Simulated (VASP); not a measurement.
Here is a VASP 6.6.1 calculation.

INCAR

```
SYSTEM = Mg3Sn3N
ALGO     = Normal         ! electronic algorithm
EDIFF    = 1E-6           ! SCF threshold, eV
ENCUT    = 600            ! plane-wave cutoff, eV
GGA      = PE             ! functional
GGA_COMPAT= .FALSE.      
ISIF     = 2              ! what is computed and relaxed
ISMEAR   = 0              ! smearing method
LASPH    = .TRUE.         ! aspherical terms in the spheres
LCHARG   = .TRUE.         ! write CHGCAR
LELF     = .TRUE.         ! ELF
LREAL    = .FALSE.        ! projectors in reciprocal space
LVHAR    = .TRUE.       
LWAVE    = .FALSE.        ! write WAVECAR
NBANDS   = 36             ! bands
NELM     = 120            ! most SCF steps
PREC     = Accurate       ! precision mode
SIGMA    = 0.2            ! smearing width, eV
```

Contents of KPOINTS:

```
k-points
0
G
  4 4 2
  0 0 0
```

File POSCAR:

```
Mg3Sn3N
1.0
    5.8738526459      0.0000000034      0.0000000000
   -2.9369263259      5.0869056077      0.0000000000
    0.0000000000      0.0000000000      6.0053240313
Mg Sn N
3 3 1
Direct
    0.5000000000      0.0000000000      0.4877937151
    0.0000000000      0.5000000000      0.4877937151
    0.5000000000      0.5000000000      0.4877937151
    0.5000000000      0.0000000000      0.9880077824
    0.0000000000      0.5000000000      0.9880077824
    0.5000000000      0.5000000000      0.9880077824
    0.0000000000      0.0000000000      0.4872956775
```

Potentials or basis: VASP PAW PBE potentials, release 64 (Mg, Sn_d, N).

Command:

```bash
$ cat potpaw_PBE.64/Mg/POTCAR potpaw_PBE.64/Sn_d/POTCAR potpaw_PBE.64/N/POTCAR > POTCAR
$ mpirun -np 1 vasp_std > vasp.out
```

Q: Predict the largest force.

A: 0.004 eV/Å.

Q: Predict the band gap on the k mesh.

A: Zero (an odd number of electrons rules out a gap without spin polarisation).

Q: Predict the pressure.

A: 0.1 GPa.

Forces on the atoms (eV/Å):
```
Mg   0.000  0.000  0.003
Mg   0.000  0.000  0.003
Mg   0.000  0.000  0.003
Sn   0.000  0.000 -0.004
Sn   0.000  0.000 -0.004
Sn   0.000  0.000 -0.004
N    0.000  0.000  0.003
```

Caveat: the k points lie up to 0.52 Å⁻¹ apart, too coarse for converged energies and pressures of a metal; spin-orbit coupling is left out, which moves the levels of the heavy elements.

The PBE single point behind this (7 atoms in its input) took 94 s of wall time on one MPI rank of Intel Xeon 8481C. The host was shared with other jobs, which can slow a run.
